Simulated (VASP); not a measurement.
# Cd3Te2Se (I-4m2) in VASP: a series of runs

Cd3Te2Se is run at these levels: PBE; tasks: single point.

Program: VASP 6.6.1. These are calculated values, not measurements. Logs are shortened: lines on timing, memory, paths and dates and some standing lists are left out, and cuts for length are marked.

## 1. The cell of the first run

It takes space group I-4m2 (No. 119, tetragonal). The conventional cell has a = 4.306 Å, b = 4.306 Å, c = 18.270 Å, α = 90.00°, β = 90.00°, γ = 90.00°. Cd (site symmetry -4m2) has 4 Te at 2.64 Å within 3.5 Å. Cd (site symmetry 2mm) has 2 Se at 2.64 Å and 2 Te at 2.64 Å within 3.5 Å. Te (site symmetry 2mm) has 4 Cd at 2.64 Å within 3.5 Å. Within 3.5 Å of Se (site symmetry -4m2) lie 4 Cd at 2.64 Å.

## 2. Single point, PBE

Input file INCAR:

```
ALGO = Normal
EDIFF = 1E-7
ENCUT = 520
GGA = PE
ISIF = 2
ISMEAR = 0
LASPH = True
LCHARG = True
LELF = True
LREAL = False
LVHAR = True
LWAVE = False
NBANDS = 36
NELM = 60
PREC = Accurate
SIGMA = 0.1
```

Input file KPOINTS:

```
k-points
0
Gamma
  6 6 6
```

Input file POSCAR:

```
Cd3Te2Se
1.0
   -2.1530862800      2.1530862800      9.1347714500
    2.1530862800     -2.1530862800      9.1347714500
    2.1530862800      2.1530862800     -9.1347714500
Cd Te Se
3 2 1
Direct
    0.0000000000      0.0000000000      0.0000000000
    0.3333333300      0.3333333300      0.0000000000
    0.6666666700      0.6666666700      0.0000000000
    0.4166666700      0.9166666700      0.5000000000
    0.0833333300      0.5833333300      0.5000000000
    0.7500000000      0.2500000000      0.5000000000
```

Potentials or basis: VASP PAW PBE potentials, release 64 (Cd, Te, Se).

The run is started by

```
$ cat potpaw_PBE.64/Cd/POTCAR potpaw_PBE.64/Te/POTCAR potpaw_PBE.64/Se/POTCAR > POTCAR
$ mpirun -np 1 vasp_std > vasp.out
```

OUTCAR:

```text
EDIFF = 1E-7
   ENCUT = 520
   GGA = PE
   ISIF = 2
   ISMEAR = 0
   LASPH = True
   LREAL = False
   NELM = 60
   PREC = Accurate

 ion  position               nearest neighbor table
   1  0.000  0.000  0.000-   5 2.64   4 2.64   5 2.64   4 2.64
   2  0.333  0.333  0.000-   6 2.64   6 2.64   4 2.64   4 2.64
   3  0.667  0.667  0.000-   6 2.64   6 2.64   5 2.64   5 2.64
   4  0.417  0.917  0.500-   1 2.64   1 2.64   2 2.64   2 2.64
   5  0.083  0.583  0.500-   1 2.64   1 2.64   3 2.64   3 2.64
   6  0.750  0.250  0.500-   2 2.64   3 2.64   2 2.64   3 2.64

  LATTYP: Found a body centered tetragonal cell.
 ALAT       =     4.3061725600
 C/A-ratio  =     4.2426406851

  Lattice vectors:

 A1 = (  -2.1530862800,   2.1530862800,   9.1347714500)
 A2 = (   2.1530862800,  -2.1530862800,   9.1347714500)
 A3 = (   2.1530862800,   2.1530862800,  -9.1347714500)

Analysis of symmetry for initial positions (statically):
=====================================================================
 Subroutine PRICEL returns:
 Original cell was already a primitive cell.

 Routine SETGRP: Setting up the symmetry group for a
 body centered tetragonal supercell.

 Subroutine GETGRP returns: Found  8 space group operations
 (whereof  8 operations were pure point group operations)
 out of a pool of 16 trial point group operations.

The static configuration has the point symmetry D_2d.

Analysis of symmetry for dynamics (positions and initial velocities):
=====================================================================
 Subroutine PRICEL returns:
 Original cell was already a primitive cell.

 Routine SETGRP: Setting up the symmetry group for a
 body centered tetragonal supercell.

 Subroutine GETGRP returns: Found  8 space group operations
 (whereof  8 operations were pure point group operations)
 out of a pool of 16 trial point group operations.

The dynamic configuration has the point symmetry D_2d.

 Subroutine INISYM returns: Found  8 space group operations
 (whereof  8 operations are pure point group operations),
 and found     1 'primitive' translations

----------------------------------------------------------------------------------------

                                     Primitive cell
[... 98 lines left out ...]
   NELM   =     60;   NELMIN=  2; NELMDL= -5     # of ELM steps
   EDIFF  = 0.1E-06   stopping-criterion for ELM
   LREAL  =      F    real-space projection
   EDIFFG = 0.1E-05   stopping-criterion for IOM
   NSW    =      0    number of steps for IOM
   IBRION =     -1    ionic relax: 0-MD 1-quasi-New 2-CG
   NFREE  =      0    steps in history (QN), initial steepest desc. (CG)
   ISIF   =      2    stress and relaxation
   ISYM   =      2    0-nonsym 1-usesym 2-fastsym
   POTIM  = 0.5000    time-step for ionic-motion
   TEBEG  =    0.0;   TEEND  =   0.0 temperature during run
   PSTRESS=    0.0 pullay stress
   NELECT =      54.0000    total number of electrons
   NUPDOWN=      -1.0000    fix difference up-down
   EMIN   =  10.00;   EMAX   =-10.00  energy-range for DOS
   EFERMI =   0.00;   METHOD = LEGACY
   ISMEAR =     0;   SIGMA  =   0.10  broadening in eV -4-tet -1-fermi 0-gaus
   EFERMI_NEDOS =   21; number of points for ismear=-14 and -15
   IALGO  =     38    algorithm
   IMIX   =      4    mixing-type and parameters
     AMIX     =   0.40;   BMIX     =  1.00
     AMIX_MAG =   1.60;   BMIX_MAG =  1.00
  volume/ion in A,a.u.               =      28.23       190.51
  Fermi-wavevector in a.u.,A,eV,Ry     =   1.118354  2.113382 17.017015  1.250715
  Thomas-Fermi vector in A             =   2.254984
   LORBIT       =      0    0 simple, 1 ext, 2 COOP (PROOUT), +10 PAW based schemes
   GGA     = PE    functional components
   LHFCALC =     F    Hartree Fock is set to
   AEXX    =    0.0000 exact exchange contribution
   IVDW    =     0    specifies the selected vdW correction
   LEPSILON=     F    determine dielectric tensor
   LRPA    =     F    only Hartree local field effects (RPA)
 non-spin polarized calculation
 Gauss-broadening in eV      SIGMA  =   0.10
  energy-cutoff  :      520.00
  volume of cell :      169.39
 maximum number of plane-waves:      4604
   NGX = 35   NGY = 35   NGZ = 35

 number of electron      53.9999992 magnetization

 Free energy of the ion-electron system (eV)
  ---------------------------------------------------
  ext. energy  EPLUGINS =         0.00000000
  ---------------------------------------------------
  free energy    TOTEN  =       -13.83945041 eV

  energy without entropy =      -13.83945041  energy(sigma->0) =      -13.83945041

 E-fermi :   3.5687     XC(G=0):  -9.2532

 val. band max:        3.1563855326   @ k =   0.0000   0.0000   0.0000
 cond. band min:       4.2021338884   @ k =   0.0000   0.0000   0.0000
 fundamental gap:      1.0457483558
 Fermi energy:         3.5687151767

 k-point     1 :       0.0000    0.0000    0.0000
  band No.  band energies     occupation
      1      -9.6356      2.00000
      2      -8.8173      2.00000
      3      -8.4833      2.00000
      4      -5.7139      2.00000
      5      -5.7139      2.00000
      6      -5.6556      2.00000
[... 925 lines left out ...]
     35       8.4574      0.00000
     36       9.1819      0.00000

 [... further k-points ...]

------------------------ aborting loop because EDIFF is reached ----------------------------------------

  FORCE on cell =-STRESS in cart. coord.  units (eV):
  Direction    XX          YY          ZZ          XY          YZ          ZX
  --------------------------------------------------------------------------------------
  -------------------------------------------------------------------------------------
  Total       12.4588509     12.4588509     12.2183172      0.0000000      0.0000000      0.0000000
  in kB      117.8441500    117.8441500    115.5690210      0.0000000      0.0000000      0.0000000
  external PRESSURE =     117.0857736 kB  Pullay stress =       0.0000000 kB

 VOLUME and BASIS-vectors are now :
 -----------------------------------------------------------------------------
  energy-cutoff  :      520.00
  volume of cell :      169.39
      direct lattice vectors                 reciprocal lattice vectors
    -2.153086280  2.153086280  9.134771450     0.000000000  0.232224786  0.054735907
     2.153086280 -2.153086280  9.134771450     0.232224786  0.000000000  0.054735907
     2.153086280  2.153086280 -9.134771450     0.232224786  0.232224786  0.000000000

 POSITION                                       TOTAL-FORCE (eV/Angst)
 -----------------------------------------------------------------------------------
      0.00000      0.00000      0.00000         0.000000      0.000000     -0.000000
      0.00000      0.00000      6.08985         0.000000      0.000000     -1.122252
      0.00000      0.00000     12.17970        -0.000000     -0.000000      1.122252
      2.15309      0.00000      7.61231         0.000000      0.000000     -0.196876
      2.15309      0.00000      1.52246         0.000000      0.000000      0.196876
      0.00000      2.15309      4.56739         0.000000      0.000000     -0.000000
 -----------------------------------------------------------------------------------
    total drift:                                0.000001     -0.000001      0.000000

  FREE ENERGIE OF THE ION-ELECTRON SYSTEM (eV)
  ---------------------------------------------------
  free  energy   TOTEN  =       -13.8394504071 eV

  energy  without entropy=      -13.8394504071  energy(sigma->0) =      -13.83945041
```

OSZICAR:

```text
N       E                     dE             d eps       ncg     rms          rms(c)
DAV:   1     0.369690531107E+03    0.36969E+03   -0.25349E+04  2176   0.135E+03
DAV:   2     0.526815427605E+01   -0.36442E+03   -0.35397E+03  2400   0.330E+02
DAV:   3    -0.144723854687E+02   -0.19741E+02   -0.19641E+02  2540   0.761E+01
DAV:   4    -0.147174763866E+02   -0.24509E+00   -0.24492E+00  2660   0.758E+00
DAV:   5    -0.147200218942E+02   -0.25455E-02   -0.25454E-02  2540   0.766E-01    0.133E+01
DAV:   6    -0.138823106600E+02    0.83771E+00   -0.16814E+00  2624   0.118E+01    0.101E+01
DAV:   7    -0.138621578572E+02    0.20153E-01   -0.11028E+00  2352   0.472E+00    0.215E+00
DAV:   8    -0.138380191815E+02    0.24139E-01   -0.17403E-01  2340   0.355E+00    0.900E-01
DAV:   9    -0.138393290470E+02   -0.13099E-02   -0.27663E-02  2400   0.114E+00    0.277E-01
DAV:  10    -0.138393499738E+02   -0.20927E-04   -0.12695E-03  2432   0.337E-01    0.117E-01
DAV:  11    -0.138394197662E+02   -0.69792E-04   -0.36233E-04  2524   0.101E-01    0.276E-02
DAV:  12    -0.138394419202E+02   -0.22154E-04   -0.60253E-05  2376   0.594E-02    0.244E-02
DAV:  13    -0.138394454088E+02   -0.34886E-05   -0.13832E-05  2568   0.322E-02    0.814E-03
DAV:  14    -0.138394499158E+02   -0.45070E-05   -0.62107E-06  2340   0.120E-02    0.319E-03
DAV:  15    -0.138394505022E+02   -0.58640E-06   -0.72402E-07  2232   0.515E-03    0.102E-03
DAV:  16    -0.138394503623E+02    0.13986E-06   -0.25000E-07  1848   0.213E-03    0.419E-04
DAV:  17    -0.138394504071E+02   -0.44804E-07   -0.11012E-08  1396   0.806E-04
   1 F= -.13839450E+02 E0= -.13839450E+02  d E =-.220244E-10
```

stdout:

```text
POSCAR found type information on POSCAR CdTeSe
 POSCAR found :  3 types and       6 ions
 scaLAPACK will be used
 LDA part: xc-table for (Slater+PW92), standard interpolation
 POSCAR, INCAR and KPOINTS ok, starting setup
 FFT: planning ... GRIDC
 FFT: planning ... GRID_SOFT
 FFT: planning ... GRID
 WAVECAR not read
 entering main loop
```

Run time: 16 min. Hardware: 1 thread of AMD EPYC 7R43 (Zen 3), shared host; peak memory 0.75 GiB.

What came out:

| Quantity | Value |
| --- | --- |
| Free energy | -13.8395 eV |
| Pressure | 11.7 GPa |
| Largest force | 1.122 eV/Å |
| Band gap on the k mesh | 1.05 eV |

Forces on the atoms (eV/Å):
```
Cd   0.000  0.000  0.000
Cd   0.000  0.000 -1.122
Cd   0.000  0.000  1.122
Te   0.000  0.000 -0.197
Te   0.000  0.000  0.197
Se   0.000  0.000  0.000
```

Caveat: the cell stands under pressure; spin-orbit coupling is left out, which moves the levels of the heavy elements; forces of over 1 eV/Å act on the atoms, so gaps and moduli don't describe the material at rest.

## 3. Single point, PBE

This run uses another cell than the first one, of 33.95 Å³/atom.

Input file INCAR:

```
SYSTEM = Cd3Te2Se
ALGO = Normal
EDIFF = 1E-7
ENCUT = 520
GGA = PE
ISIF = 2
ISMEAR = 0
LASPH = .True.
LCHARG = .True.
LELF = .True.
LREAL = .False.
LVHAR = .True.
LWAVE = .False.
NBANDS = 36
NELM = 100
PREC = Accurate
SIGMA = 0.1
```

Input file KPOINTS:

```
k-points
0
Gamma
  6 6 6
  0 0 0
```

Input file POSCAR:

```
Cd3Te2Se
1.0
   -2.2918493275      2.2918493275      9.6949646310
    2.2918493275     -2.2918493275      9.6949646310
    2.2918493275      2.2918493275     -9.6949646310
Cd Te Se
3 2 1
Direct
    0.0000000000      0.0000000000      0.0000000000
    0.3255767872      0.3255767872      0.0000000000
    0.6744232128      0.6744232128      0.0000000000
    0.4126646320      0.9126646320      0.5000000000
    0.0873353680      0.5873353680      0.5000000000
    0.7500000000      0.2500000000      0.5000000000
```

Potentials or basis: VASP PAW PBE potentials, release 64 (Cd, Te, Se).

The run is started by

```
$ cat potpaw_PBE.64/Cd/POTCAR potpaw_PBE.64/Te/POTCAR potpaw_PBE.64/Se/POTCAR > POTCAR
$ mpirun -np 1 vasp_std > vasp.out
```

Run time: 25 min. Hardware: 1 thread of AMD EPYC 7R43 (Zen 3), shared host; peak memory 0.96 GiB.

It converged, with:

```yaml
Free_energy: -15.0573 eV
Pressure: 0.2 GPa
Largest_force: 0.009 eV/Å
Band_gap_on_the_k_mesh: 0.45 eV
```

Forces in eV/Å, atoms in the order of the input:
```
Cd   0.000  0.000  0.000
Cd   0.000  0.000  0.009
Cd   0.000  0.000 -0.009
Te   0.000  0.000  0.005
Te   0.000  0.000 -0.005
Se   0.000  0.000  0.000
```

Levels at points of the mesh, in eV from the valence-band top:
| k point | band 23 | band 24 | band 25 | band 26 | band 27 | band 28 | band 29 | band 30 | band 31 | band 32 |
| --- | --- | --- | --- | --- | --- | --- | --- | --- | --- | --- |
| (0.00, 0.00, 0.00) | -1.16 | -1.16 | -0.07 | 0.00 | 0.00 | 0.45 | 2.93 | 3.08 | 3.20 | 3.35 |
| (0.50, 0.00, 0.00) | -1.61 | -1.20 | -0.74 | -0.53 | -0.51 | 1.79 | 2.76 | 2.95 | 4.90 | 5.45 |
| (0.50, 0.50, 0.00) | -2.03 | -2.01 | -1.89 | -1.70 | -1.66 | 2.82 | 2.91 | 3.61 | 3.88 | 3.98 |
| (0.50, 0.50, 0.50) | -1.63 | -0.69 | -0.69 | -0.36 | -0.36 | 2.14 | 2.29 | 2.92 | 2.92 | 3.96 |

Caveat: semilocal functionals underestimate gaps, and a narrow one can read as zero; spin-orbit coupling is left out, which moves the levels of the heavy elements. A k mesh can miss the band edges.
